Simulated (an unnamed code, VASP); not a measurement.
**One calculation of SnO, two programs**

```
Sn O
1.0
     3.82015    0.00030    0.00000
    -0.00031    3.82015    0.00000
     0.00000    0.00000   22.22607
Sn O
4 4
Direct
  0.99995 0.99995 0.20246
  0.49995 0.49995 0.30878
  0.99995 0.49995 0.54724
  0.49995 0.99995 0.65356
  0.99995 0.49995 0.25562
  0.49995 0.99995 0.25562
  0.99994 0.99994 0.60040
  0.49994 0.49994 0.60040
```

Alike in both runs: task single point; functional PBE; dispersion D3(BJ); k mesh 7 × 7 × 1; occupations gaussian, width 0.05 eV; no spin polarisation.

```csv
,VASP,unnamed code
version,VASP 6.6.1,unnamed code
potentials or method,"VASP PAW PBE potentials, release 64 (Sn_d, O)","scalar-relativistic, plane waves, PAW"
plane-wave cutoff (eV),520,420
valence electrons in the cell,80,80
```

VASP gave:

```
gap on the k mesh at the Fermi level (eV) : 2.75
least direct gap on the mesh (eV)         : 2.78
rms of the force components (eV/Å)        : 0.047
```

**Question.** Estimate the unnamed code's values.

**Answer.** gap on the k mesh at the Fermi level (eV): 2.80; least direct gap on the mesh (eV): 2.82; rms of the force components (eV/Å): 0.012.

The unnamed code's warnings: structure snapped to symmetry.

Time and hardware:

|  | VASP | unnamed code |
| --- | --- | --- |
| wall time | not given | 32 s |
| run on | 1 core | 2 threads |
| processor | Intel Xeon Platinum 8488C (Sapphire Rapids) | Intel Xeon at 2.5 GHz (Skylake/Cascade Lake) |
| launch command | `mpirun -np 1 vasp_std > vasp.out` | `dft run input.yaml --threads 2 --pin off --max-ram 6144MiB --backend cpu --events-out ev --progress --plain --runs-dir out` |

Each run was timed once on a shared host, so it is rough. A run may also have computed things that aren't shown. The unnamed code was a development build. These times show the scale of the cost.
